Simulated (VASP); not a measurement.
The system is BaTiO3.

```
CELL_PARAMETERS angstrom
2.82737 1.63238 2.31839
-2.82737 1.63238 2.31839
0.00000 -3.26476 2.31839
ATOMIC_POSITIONS crystal
Ba 0.00000 0.00000 0.00000
Ti 0.48450 0.48450 0.48450
O 0.50860 0.50860 0.01750
O 0.01750 0.50860 0.50860
O 0.50860 0.01750 0.50860
```

Base run:

| Item | Value |
| --- | --- |
| Program | VASP 6.6.1 |
| Functional | r2SCAN |
| Potentials or basis | VASP PAW PBE potentials, release 64 (Ba_sv, Ti_sv, O) |
| Cutoff | 520 eV |
| k mesh | 6 × 6 × 6 |
| Occupations | gaussian, width 0.01 eV |
| Spin | no spin polarisation |
| Hubbard terms | Ti d U = 3.0 eV |

Its results: band gap on the k mesh 3.12 eV (least direct gap 3.54 eV); pressure 6.6 GPa; largest force 1.093 eV/Å.

Task: The run is repeated on the same cell with these changes: hubbard terms from Ti d U = 3.0 eV to Ti d U = 5.0 eV. What comes out?

Result: Band gap on the k mesh 3.38 eV (least direct gap 3.80 eV); pressure 8.5 GPa; largest force 1.655 eV/Å.

Caveats: the cell stands under pressure; the PAW data sets were made with another functional, which shifts forces and pressure a little; spin-orbit coupling is left out, which moves the levels of the heavy elements.

A k mesh can miss the band edges.

Timing: of two timed runs behind this (r2SCAN+U single point; inputs of 5 atoms), the shorter took 91 s of wall time and the longer 97 s, on one MPI rank of Intel Xeon 6975P-C (Granite Rapids). Launch command: `mpirun -np 1 vasp_std > vasp.out`. The hosts were shared, so the times are rough.
